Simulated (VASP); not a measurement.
Runs of VASP 6.6.1 on YRe3. The structure is that of space group Pm-3m (No. 221), or close to it. The cells are those of the table. 

```tsv
level	cell	cutoff (eV)	smearing	gap on the mesh (eV)	pressure (GPa)
PBEsol	a = 4.114 Å, 4 atoms	520	gaussian 0.05 eV	none	-7.6
PBE	a = 4.114 Å, 4 atoms	600	methfessel-paxton 0.001 eV	none	-0.4
PBE	a = 4.142 Å, 4 atoms	600	gaussian 0.05 eV	none	-4.3
PBE	a = 4.156, b = 4.114, c = 4.114 Å, 4 atoms	520	gaussian 0.05 eV	none	(a)
PBE	a = 4.114 Å, 4 atoms	520	gaussian 0.05 eV	none	-0.4
```

Alike in all rows: task single point; potentials or basis VASP PAW PBE potentials, release 64 (Y_sv, Re); no spin polarisation; k mesh 8 × 8 × 8.

Question: Estimate the missing entries.

Answer: (a) -2.4.

Caveats: spin-orbit coupling is left out, which moves the levels of the heavy elements; the cell stands under tension (at least some runs); the PAW data sets were made with another functional, which shifts forces and pressure a little (at least some runs).

A k mesh can miss the band edges, and the runs leave out spin-orbit coupling on Re, Y.

A gap of «none» marks levels without a gap at the run's occupations.

Wall-clock times with 4 atoms in the input: PBEsol single point, 52 s; PBE single point (4 runs), 26 s to 1.7 min each. They ran on one MPI rank of Intel Xeon 6975P-C (Granite Rapids) or Intel Xeon 8481C. Launch command: `mpirun -np 1 vasp_std > vasp.out`. The times give a sense of scale, and aren't a controlled comparison. The hosts were shared with other jobs.
